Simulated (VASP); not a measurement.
# TiCo (Pm-3m) in VASP: a series of runs

TiCo is run at these levels: PBEsol; tasks: single point, relaxation of cell and atoms.

Everything below comes from runs of VASP 6.6.1. Logs are shortened: lines on timing, memory, paths and dates and some standing lists are left out, and cuts for length are marked.

## (1) The cell of the first run

Symmetry: Pm-3m, No. 221, cubic system. The conventional cell has a = 2.935 Å, b = 2.935 Å, c = 2.935 Å, α = 90.00°, β = 90.00°, γ = 90.00°. Within 3.4 Å of Ti (site symmetry m-3m) lie 8 Co at 2.54 Å and 6 Ti at 2.94 Å. Co (site symmetry m-3m) has 8 Ti at 2.54 Å and 6 Co at 2.94 Å within 3.4 Å.

## (2) Single point, PBEsol, collinear spin, ferromagnetic start

The input, INCAR:

```
SYSTEM = TiCo
PREC = Accurate
ENCUT = 520
EDIFF = 1E-7
ISMEAR = 0
SIGMA = 0.1
LREAL = .FALSE.
LASPH = .TRUE.
NELM = 150
ALGO = Fast
ISIF = 2
LWAVE = .FALSE.
LCHARG = .FALSE.
ISPIN = 2
MAGMOM = 0 0.44
LORBIT = 11
LMAXMIX = 4
GGA = PS
NBANDS = 22
```

The input, KPOINTS:

```
Automatic mesh
0
G
  6 6 6
  0 0 0
```

The input, POSCAR:

```
TiCo
1.0
    2.9352022524      0.0000000000      0.0000000000
    0.0000000000      2.9352022524      0.0000000000
    0.0000000000      0.0000000000      2.9352022524
Ti Co
1 1
Direct
    0.5000000000      0.5000000000      0.5000000000
    0.0000000000      0.0000000000      0.0000000000
```

Potentials or basis: VASP PAW PBE potentials, release 64 (Ti_sv, Co).

Run with:

```console
> cat potpaw_PBE.64/Ti_sv/POTCAR potpaw_PBE.64/Co/POTCAR > POTCAR
> mpirun -np 1 vasp_std > vasp.out
```

OUTCAR:

```text
SYSTEM = TiCo
   PREC = Accurate
   ENCUT = 520
   EDIFF = 1E-7
   ISMEAR = 0
   LREAL = .FALSE.
   LASPH = .TRUE.
   NELM = 150
   ISIF = 2
   ISPIN = 2
   LORBIT = 11
   GGA = PS

 ion  position               nearest neighbor table
   1  0.500  0.500  0.500-   2 2.54   2 2.54   2 2.54   2 2.54   2 2.54   2 2.54   2 2.54   2 2.54

   2  0.000  0.000  0.000-   1 2.54   1 2.54   1 2.54   1 2.54   1 2.54   1 2.54   1 2.54   1 2.54

  LATTYP: Found a simple cubic cell.
 ALAT       =     2.9352022524

  Lattice vectors:

 A1 = (   2.9352022524,   0.0000000000,   0.0000000000)
 A2 = (   0.0000000000,   2.9352022524,   0.0000000000)
 A3 = (   0.0000000000,   0.0000000000,   2.9352022524)

Analysis of symmetry for initial positions (statically):
=====================================================================
 Subroutine PRICEL returns:
 Original cell was already a primitive cell.

 Routine SETGRP: Setting up the symmetry group for a
 simple cubic supercell.

 Subroutine GETGRP returns: Found 48 space group operations
 (whereof 48 operations were pure point group operations)
 out of a pool of 48 trial point group operations.

The static configuration has the point symmetry O_h .

Analysis of symmetry for dynamics (positions and initial velocities):
=====================================================================
 Subroutine PRICEL returns:
 Original cell was already a primitive cell.

 Routine SETGRP: Setting up the symmetry group for a
 simple cubic supercell.

 Subroutine GETGRP returns: Found 48 space group operations
 (whereof 48 operations were pure point group operations)
 out of a pool of 48 trial point group operations.

The dynamic configuration has the point symmetry O_h .

Analysis of structural, dynamic, and magnetic symmetry:
=====================================================================
 Subroutine PRICEL returns:
 Original cell was already a primitive cell.

 Routine SETGRP: Setting up the symmetry group for a
 simple cubic supercell.

 Subroutine GETGRP returns: Found 48 space group operations
 (whereof 48 operations were pure point group operations)
 out of a pool of 48 trial point group operations.

The overall configuration has the point symmetry O_h .

 Subroutine INISYM returns: Found 48 space group operations
 (whereof 48 operations are pure point group operations),
 and found     1 'primitive' translations

----------------------------------------------------------------------------------------
[... 111 lines left out ...]
  Thomas-Fermi vector in A             =   2.645100
   LORBIT       =     11    0 simple, 1 ext, 2 COOP (PROOUT), +10 PAW based schemes
   GGA     = PS    functional components
   LHFCALC =     F    Hartree Fock is set to
   AEXX    =    0.0000 exact exchange contribution
   IVDW    =     0    specifies the selected vdW correction
   LEPSILON=     F    determine dielectric tensor
   LRPA    =     F    only Hartree local field effects (RPA)
 spin polarized calculation
 RMM-DIIS sequential band-by-band and
 Gauss-broadening in eV      SIGMA  =   0.10
  energy-cutoff  :      520.00
  volume of cell :       25.29
 maximum number of plane-waves:       696
 NGX is ok and might be reduce to    24
   NGX = 11   NGY = 11   NGZ = 11

 number of electron      21.0000008 magnetization       0.1728040

 Free energy of the ion-electron system (eV)
  ---------------------------------------------------
  ext. energy  EPLUGINS =         0.00000000
  ---------------------------------------------------
  free energy    TOTEN  =       -16.92068228 eV

  energy without entropy =      -16.91021056  energy(sigma->0) =      -16.91544642

 E-fermi :  10.3602     XC(G=0): -13.0155

 val. band max:       10.3126275908   @ k =   0.5000   0.1667   0.0000
 cond. band min:      10.3782457088   @ k =   0.5000   0.5000   0.1667
 fundamental gap:      0.0656181181
 Fermi energy:        10.3601861126

 spin component 1

 k-point     1 :       0.0000    0.0000    0.0000
  band No.  band energies     occupation
      1     -46.4727      1.00000
      2     -22.6437      1.00000
      3     -22.6437      1.00000
      4     -22.6437      1.00000
      5       2.5510      1.00000
      6       6.3196      1.00000
[... 489 lines left out ...]
     21      20.6900      0.00000
     22      24.8872      0.00000
 Fermi energy:        10.3601861126

 spin component 2

 k-point     1 :       0.0000    0.0000    0.0000
  band No.  band energies     occupation
      1     -46.5043      1.00000
      2     -22.6758      1.00000
      3     -22.6758      1.00000
      4     -22.6758      1.00000
      5       2.5411      1.00000
      6       6.4501      1.00000
[... 489 lines left out ...]
     21      20.6929      0.00000
     22      24.8467      0.00000

------------------------ aborting loop because EDIFF is reached ----------------------------------------

  FORCE on cell =-STRESS in cart. coord.  units (eV):
  Direction    XX          YY          ZZ          XY          YZ          ZX
  --------------------------------------------------------------------------------------
  -------------------------------------------------------------------------------------
  Total       -0.0860754     -0.0860754     -0.0860754     -0.0000000      0.0000000     -0.0000000
  in kB       -5.4535021     -5.4535021     -5.4535021     -0.0000000      0.0000000     -0.0000000
  external PRESSURE =      -5.4535021 kB  Pullay stress =       0.0000000 kB

 VOLUME and BASIS-vectors are now :
 -----------------------------------------------------------------------------
  energy-cutoff  :      520.00
  volume of cell :       25.29
      direct lattice vectors                 reciprocal lattice vectors
     2.935202252  0.000000000  0.000000000     0.340692025  0.000000000  0.000000000
     0.000000000  2.935202252  0.000000000     0.000000000  0.340692025  0.000000000
     0.000000000  0.000000000  2.935202252     0.000000000  0.000000000  0.340692025

 POSITION                                       TOTAL-FORCE (eV/Angst)
 -----------------------------------------------------------------------------------
      1.46760      1.46760      1.46760         0.000000      0.000000      0.000000
      0.00000      0.00000      0.00000         0.000000      0.000000      0.000000
 -----------------------------------------------------------------------------------
    total drift:                                0.000000      0.000000     -0.000000

  FREE ENERGIE OF THE ION-ELECTRON SYSTEM (eV)
  ---------------------------------------------------
  free  energy   TOTEN  =       -16.9206822790 eV

  energy  without entropy=      -16.9102105606  energy(sigma->0) =      -16.91544642

 total charge

# of ion       s       p       d       tot
------------------------------------------
    1        2.261   6.203   1.889  10.353
    2        0.543   0.482   7.367   8.393
--------------------------------------------------
tot          2.804   6.685   9.256  18.745

 magnetization (x)

# of ion       s       p       d       tot
------------------------------------------
    1       -0.002  -0.004  -0.033  -0.039
    2        0.010  -0.005   0.224   0.229
--------------------------------------------------
tot          0.008  -0.009   0.191   0.190
```

Run time: 14 s. Hardware: 1 thread of Intel Xeon 6975P-C (Granite Rapids), shared host; peak memory 0.15 GiB.

What came out:

```
Free energy                                           : -16.9207 eV
Pressure                                              : -0.5 GPa
Net moment                                            : 0.17 μB per cell
Site moments                                          : Ti -0.04; Co +0.23 μB
Valence electrons inside the program's atomic spheres : Ti 10.35; Co 8.39
```

Caveat: the PAW data sets were made with another functional, which shifts forces and pressure a little.

## (3) Single point, PBEsol, collinear spin, ferromagnetic start

This run uses another cell than the first one, of 13.51 Å³/atom, 1.068 times its volume.

The input, INCAR:

```
SYSTEM = TiCo
ALGO = Normal ; EDIFF = 1E-6
ENCUT = 520 ; GGA = PS
ISIF = 2 ; ISMEAR = 0
ISPIN = 2 ; LASPH = .True.
LCHARG = .False. ; LMAXMIX = 4
LORBIT = 11 ; LREAL = .False.
LWAVE = .False. ; MAGMOM = 0 3
NBANDS = 22 ; NELM = 150
PREC = Accurate ; SIGMA = 0.1
```

The input, KPOINTS:

```
k-points
0
Gamma
  6 6 6
  0 0 0
```

The input, POSCAR:

```
TiCo
1.0
    3.0004858175      0.0000000000      0.0000000000
    0.0000000000      3.0004858175      0.0000000000
    0.0000000000      0.0000000000      3.0004858175
Ti Co
1 1
Direct
    0.5000000000      0.5000000000      0.5000000000
    0.0000000000      0.0000000000      0.0000000000
```

Potentials or basis: VASP PAW PBE potentials, release 64 (Ti_sv, Co).

Run with:

```console
> cat potpaw_PBE.64/Ti_sv/POTCAR potpaw_PBE.64/Co/POTCAR > POTCAR
> mpirun -np 1 vasp_std > vasp.out
```

Run time: 12 s. Hardware: 1 thread of Intel Xeon 6975P-C (Granite Rapids), shared host; peak memory 0.16 GiB.

Results (log left out):

* Free energy: -16.8524 eV
* Pressure: -11.5 GPa
* Net moment: 0.24 μB per cell
* Site moments: Ti -0.08; Co +0.36 μB
* Valence electrons inside the program's atomic spheres: Ti 10.26; Co 8.28

Levels at points of the mesh, in eV from the Fermi level:
Spin up:
| k point | band 8 | band 9 | band 10 | band 11 | band 12 | band 13 |
| --- | --- | --- | --- | --- | --- | --- |
| (0.00, 0.00, 0.00) | -1.51 | -1.51 | -1.51 | 0.70 | 0.70 | 2.69 |
| (0.50, 0.00, 0.00) | -1.60 | -1.60 | -1.12 | -0.69 | -0.11 | 0.68 |
| (0.50, 0.50, 0.00) | -2.40 | -0.84 | -0.32 | 0.67 | 0.67 | 1.20 |
| (0.50, 0.50, 0.50) | -2.00 | -2.00 | -2.00 | -0.81 | -0.81 | 3.13 |
Spin down:
| k point | band 6 | band 7 | band 8 | band 9 | band 10 | band 11 | band 12 | band 13 | band 14 | band 15 |
| --- | --- | --- | --- | --- | --- | --- | --- | --- | --- | --- |
| (0.00, 0.00, 0.00) | -3.56 | -3.56 | -1.28 | -1.28 | -1.28 | 0.85 | 0.85 | 2.68 | 2.68 | 2.68 |
| (0.50, 0.00, 0.00) | -3.74 | -2.06 | -1.35 | -1.35 | -0.85 | -0.80 | 0.31 | 0.63 | 0.63 | 2.16 |
| (0.50, 0.50, 0.00) | -3.61 | -2.24 | -2.24 | -0.32 | 0.04 | 0.64 | 0.64 | 1.23 | 2.56 | 2.56 |
| (0.50, 0.50, 0.50) | -2.25 | -2.25 | -2.04 | -2.04 | -2.04 | -0.29 | -0.29 | 3.04 | 3.04 | 7.04 |

Caveat: the PAW data sets were made with another functional, which shifts forces and pressure a little.

## (4) Relaxation of cell and atoms, PBEsol, collinear spin, ferromagnetic start

This run uses another cell than the first one, of 13.51 Å³/atom, 1.068 times its volume.

The input, INCAR:

```
SYSTEM = TiCo
ALGO     = Normal         ! electronic algorithm
EDIFF    = 1E-6           ! SCF threshold, eV
EDIFFG   = -0.05          ! ionic threshold
ENCUT    = 600            ! plane-wave cutoff, eV
GGA      = PS             ! functional
IBRION   = 2              ! ionic algorithm
ISIF     = 3              ! what is computed and relaxed
ISMEAR   = 0              ! smearing method
ISPIN    = 2              ! spin polarisation
LASPH    = .TRUE.         ! aspherical terms in the spheres
LCHARG   = .FALSE.        ! write CHGCAR
LMAXMIX  = 4              ! l up to which the mixer works
LORBIT   = 11             ! projections on sites
LREAL    = .FALSE.        ! projectors in reciprocal space
LWAVE    = .FALSE.        ! write WAVECAR
MAGMOM   = 0 0.44         ! initial moments
NELM     = 150            ! most SCF steps
NSW      = 80             ! ionic steps
PREC     = Accurate       ! precision mode
SIGMA    = 0.1            ! smearing width, eV
```

The input, KPOINTS:

```
k-points
0
G
  6 6 6
  0 0 0
```

POSCAR is that of step 3.

Run with:

```console
> cat potpaw_PBE.64/Ti_sv/POTCAR potpaw_PBE.64/Co/POTCAR > POTCAR
> mpirun -np 1 vasp_std > vasp.out
```

Wall time 26 s (1 thread of Intel Xeon 6975P-C (Granite Rapids), shared host); peak memory 0.16 GiB.

It converged, with:

```yaml
Free_energy: -16.9204 eV
Relaxed_volume: 12.63 Å³/atom
Relaxed_cell: a = 2.934 Å, b = 2.934 Å, c = 2.934 Å, α = 90.00°, β = 90.00°, γ = 90.00°
Space_group_after_relaxing_to_0.05_Å: Pm-3m (No. 221)
Energy_gained_by_relaxing: 34.1 meV/atom
Ionic_steps: 3
Pressure_after_relaxing: -0.3 GPa
Net_moment: 0.00 μB per cell
Valence_electrons_inside_the_program's_atomic_spheres: Ti 10.35; Co 8.40
```

Step by step:
| step | energy change (eV) | largest force (eV/Å) | pressure (GPa) | volume (Å³) |
| --- | --- | --- | --- | --- |
| 1 | 0.0000 | 0.0000 | -12.37 | 27.01 |
| 2 | 0.0520 | 0.0000 | 20.30 | 23.14 |
| 3 | -0.0682 | 0.0000 | -0.25 | 25.26 |

Final structure:
```
Ti Co
1.0
     2.93425    0.00000    0.00000
     0.00000    2.93425    0.00000
     0.00000    0.00000    2.93425
Ti Co
1 1
Direct
  0.50000 0.50000 0.50000
  0.00000 0.00000 0.00000
```

Levels at points of the mesh, in eV from the Fermi level:
Spin up:
```
           k point  band 7  band 8  band 9  band 10  band 11  band 12  band 13  band 14
(0.00, 0.00, 0.00)   -3.94   -1.45   -1.45    -1.45     0.89     0.89     2.98     2.98
(0.50, 0.00, 0.00)   -2.43   -1.52   -1.52    -0.99    -0.81     0.25     0.73     0.73
(0.50, 0.50, 0.00)   -2.47   -2.47   -0.54    -0.06     0.83     0.83     1.37     2.83
(0.50, 0.50, 0.50)   -2.44   -2.16   -2.16    -2.16    -0.50    -0.50     3.41     3.41
```
Spin down:
| k point | band 7 | band 8 | band 9 | band 10 | band 11 | band 12 | band 13 | band 14 |
| --- | --- | --- | --- | --- | --- | --- | --- | --- |
| (0.00, 0.00, 0.00) | -3.95 | -1.45 | -1.45 | -1.45 | 0.89 | 0.89 | 2.98 | 2.98 |
| (0.50, 0.00, 0.00) | -2.43 | -1.52 | -1.52 | -0.99 | -0.81 | 0.25 | 0.73 | 0.73 |
| (0.50, 0.50, 0.00) | -2.47 | -2.47 | -0.54 | -0.06 | 0.83 | 0.83 | 1.37 | 2.83 |
| (0.50, 0.50, 0.50) | -2.44 | -2.16 | -2.16 | -2.16 | -0.50 | -0.50 | 3.41 | 3.41 |

Caveat: the PAW data sets were made with another functional, which shifts forces and pressure a little.

(Continued in part 2 of 2.)
